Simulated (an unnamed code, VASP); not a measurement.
## AlNi3 in VASP and in the unnamed code

```
CELL_PARAMETERS angstrom
-0.06847 2.80856 2.80856
2.80856 -0.06847 2.80856
2.80856 2.80856 -0.06847
ATOMIC_POSITIONS crystal
Al 0.50000 0.50000 0.50000
Ni 0.25000 0.25000 0.25000
Ni 0.00000 0.00000 0.00000
Ni 0.75000 0.75000 0.75000
```

Alike in both runs: task single point; functional PBEsol; k mesh 14 × 14 × 14; occupations gaussian, width 0.15 eV; no spin polarisation.

|  | VASP | unnamed code |
| --- | --- | --- |
| version | VASP 6.6.1 | unnamed code |
| potentials or method | VASP PAW PBE potentials, release 64 (Al, Ni) | scalar-relativistic, plane waves, PAW |
| plane-wave cutoff (eV) | 520 | 520 |
| valence electrons in the cell | 33 | 57 |

The unnamed code gave:

```
gap on the k mesh at the Fermi level (eV)                     : none
pressure (GPa)                                                : -8.1
traceless stress, the component that is largest in VASP (GPa) : 3.41
rms of the force components (eV/Å)                            : 0.018
```

Question: Which values does VASP return?

Answer: gap on the k mesh at the Fermi level (eV): none; pressure (GPa): -8.0; traceless stress, the component that is largest in VASP (GPa): 3.39; rms of the force components (eV/Å): 0.016.

VASP's potentials were made for PBE, not for PBEsol, and the unnamed code warns of the same on its side. Atom by atom the forces differ by 0.002 eV/Å (rms over components). A gap of «none» marks a metal or a gap that the smearing closes. VASP's potentials hold 33 valence electrons a cell and the unnamed code's 57, so a difference there can come from the potentials and not from the codes.

Cost of the runs:

|  | VASP | unnamed code |
| --- | --- | --- |
| wall time | not given | 7.6 s |
| run on | 1 core | 4 threads |
| processor | virtual AMD Turin | AMD EPYC 7R43 (Zen 3) |
| launch command | `mpirun -np 1 vasp_std > vasp.out` | `dft run input.yaml --threads 4 --pin off --max-ram 8192MiB --backend cpu --events-out ev --progress --plain --runs-dir out` |

Each run was timed once on a host shared with other jobs, which can slow it. A run may also have computed things that aren't shown. The unnamed code was a development build.
